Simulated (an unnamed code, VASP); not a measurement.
## ScAl3: VASP beside the unnamed code

Contents of POSCAR:

```
ScAl3
1.0
    4.3306687630      0.0000000000      0.0000000000
    0.0000000000      4.3306687630      0.0000000000
    0.0000000000      0.0000000000      4.3306687630
Sc Al
1 3
Direct
    0.0000000000      0.0000000000      0.0000000000
    0.5000000000      0.0000000000      0.5000000000
    0.0000000000      0.5000000000      0.5000000000
    0.5000000000      0.5000000000      0.0000000000
```

INCAR.step1

```
SYSTEM = ScAl3
  ALGO = Normal
  EDIFF = 1E-4
  ENCUT = 520
  GGA = PE
  ISMEAR = 0
  LASPH = .TRUE.
  LCHARG = .FALSE.
  LREAL = .FALSE.
  LWAVE = .TRUE.
  NBANDS = 18
  NELM = 100
  PREC = Accurate
  SIGMA = 0.1
```

INCAR.step2

```
SYSTEM = ScAl3
  ALGO = Normal
  EDIFF = 1E-6
  ENCUT = 520
  ISIF = 2
  ISMEAR = 0
  ISTART = 1
  LASPH = .TRUE.
  LCHARG = .FALSE.
  LMIXTAU = .TRUE.
  LREAL = .FALSE.
  LWAVE = .FALSE.
  METAGGA = R2SCAN
  NBANDS = 18
  NELM = 100
  PREC = Accurate
  SIGMA = 0.1
```

File KPOINTS:

```
k-points
0
G
  14 14 14
  0 0 0
```

Input for the unnamed code:

```yaml
crystal:
  lattice:
    - [4.330668763, 0.0, 0.0]
    - [0.0, 4.330668763, 0.0]
    - [0.0, 0.0, 4.330668763]
  atoms:
    - { symbol: Sc, position: [0.0, 0.0, 0.0] }
    - { symbol: Al, position: [0.5, 0.0, 0.5] }
    - { symbol: Al, position: [0.0, 0.5, 0.5] }
    - { symbol: Al, position: [0.5, 0.5, 0.0] }
basis:
  ecutwfc: 500
kpoints:
  mp_grid: { grid: [14, 14, 14] }
hamiltonian:
  xc: r2scan
scf:
  occupations: { method: gaussian, width: 0.1 }
output:
  forces: true
  stress: true
  eigenvalues: true
```

Change from the starting cell: equal strain along all axes, cell held, atoms relaxed: +6.0 %.

Alike in both runs: task single point; functional r2SCAN; k mesh 14 × 14 × 14; occupations gaussian, width 0.1 eV; no spin polarisation.

|  | VASP | unnamed code |
| --- | --- | --- |
| version | VASP 6.6.1 | unnamed code |
| potentials or method | VASP PAW PBE potentials, release 64 (Sc_sv, Al) | scalar-relativistic, plane waves, PAW |
| plane-wave cutoff (eV) | 520 | 500 |
| valence electrons in the cell | 20 | 20 |

```csv
,VASP,unnamed code,unnamed code less VASP
gap on the k mesh at the Fermi level (eV),none,none,-
pressure (GPa),-11.4,-11.4,+0.03
```

VASP's potentials were made for PBE, not for r2SCAN. A gap of «none» marks a metal or a gap that the smearing closes.

Cost of the runs:

- unnamed code: 20 s of wall time on 1 thread of an Arm Neoverse V2, started by `dft run input.yaml --threads 1 --pin off --max-ram 2560MiB --backend cpu --events-out ev --progress --plain --runs-dir out`.

Each time is that of a single run on a host shared with other jobs, which can slow it. A run may also have computed things that aren't shown. The unnamed code was a development build. These times show the scale of the cost.
